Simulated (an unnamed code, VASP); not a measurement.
## One calculation of LiBiSe2, two programs

POSCAR

```
LiBiSe2
1.0
    2.0599089233      1.1892889714      6.6134011388
   -2.0599089233      1.1892889714      6.6134011388
    0.0000000000     -2.3785779428      6.6134011388
Li Bi Se
1 1 2
Direct
    1.0000000000      0.0000000000      0.0000000000
    0.5000000000      0.5000000000      0.5000000000
    0.2543314319      0.2543314319      0.2543314319
    0.7456685681      0.7456685681      0.7456685681
```

The input INCAR.step1:

```
PREC = Accurate
ENCUT = 520
EDIFF = 1E-5
ISMEAR = 0
SIGMA = 0.01
LREAL = False
LASPH = True
NELM = 80
ALGO = Normal
ISIF = 2
LWAVE = True
LCHARG = False
NBANDS = 23
GGA = PE
```

File INCAR.step2:

```
PREC = Accurate
ENCUT = 520
EDIFF = 1E-6
ISMEAR = 0
SIGMA = 0.01
LREAL = False
LASPH = True
NELM = 80
ALGO = Normal
ISIF = 2
LWAVE = False
LCHARG = False
GGA = PE
LHFCALC = True
AEXX = 0.05
HFSCREEN = 0.1
PRECFOCK = Normal
NBANDS = 23
ISTART = 1
```

KPOINTS

```
Automatic mesh
0
Gamma
  4 4 4
```

Input for the unnamed code:

```yaml
crystal:
  lattice:
    - [2.0599089233, 1.1892889714, 6.6134011388]
    - [-2.0599089233, 1.1892889714, 6.6134011388]
    - [0.0, -2.3785779428, 6.6134011388]
  atoms:
    - { symbol: Li, position: [1.0, 0.0, 0.0] }
    - { symbol: Bi, position: [0.5, 0.5, 0.5] }
    - { symbol: Se, position: [0.2543314319, 0.2543314319, 0.2543314319] }
    - { symbol: Se, position: [0.7456685681, 0.7456685681, 0.7456685681] }
kpoints:
  mp_grid: { grid: [4, 4, 4] }
hamiltonian:
  xc: { exchange: pbe, correlation: pbe, exx: { coeff: 0.05, omega: 0.1 } }
scf:
  occupations: { method: fixed }
  n_extra_bands: 5
output:
  forces: true
  stress: true
  eigenvalues: true
```

Alike in both runs: task single point; functional PBE-based screened hybrid with 5 % exact exchange with a share of 0.05 of exact exchange and HFSCREEN = 0.1; k mesh 4 × 4 × 4; no spin polarisation.

```csv
,VASP,unnamed code
version,VASP 6.6.1,unnamed code
potentials or method,"VASP PAW PBE potentials, release 64 (Li_sv, Bi_d, Se)",plane waves
plane-wave cutoff (eV),520,420
occupations,"gaussian, width 0.01 eV",fixed
valence electrons in the cell,30,50
```

```csv
,VASP,unnamed code,unnamed code less VASP
gap on the k mesh at the Fermi level (eV),1.20,1.19,-0.010
rms of the force components (eV/Å),0.054,0.053,-0.0012
```

VASP's potentials were made for PBE, not for PBE-based screened hybrid with 5 % exact exchange. Atom by atom the forces differ by 0.001 eV/Å (rms over components). VASP's potentials hold 30 valence electrons a cell and the unnamed code's 50, so a difference there can come from the potentials and not from the codes. The unnamed code's warnings: stress exchange threshold loose, stress scf threshold loose.

The k mesh is coarse, so the values compare programs but aren't converged. Spin-orbit coupling is off throughout. Noted on VASP's run: the cutoff is under 1.25 times that of the potentials, so the pressure is a little rough.

Cost of the runs:

- unnamed code: 37 s of wall time on 4 threads of an Arm Neoverse N1, started by `dft run input.yaml --threads 4 --pin off --max-ram 3686MiB --backend cpu --events-out ev --progress --plain --runs-dir out`.

Each run was timed once on a shared host, so it is rough. A time includes anything else that the run computed. The unnamed code was a development build. These times show the scale of the cost.
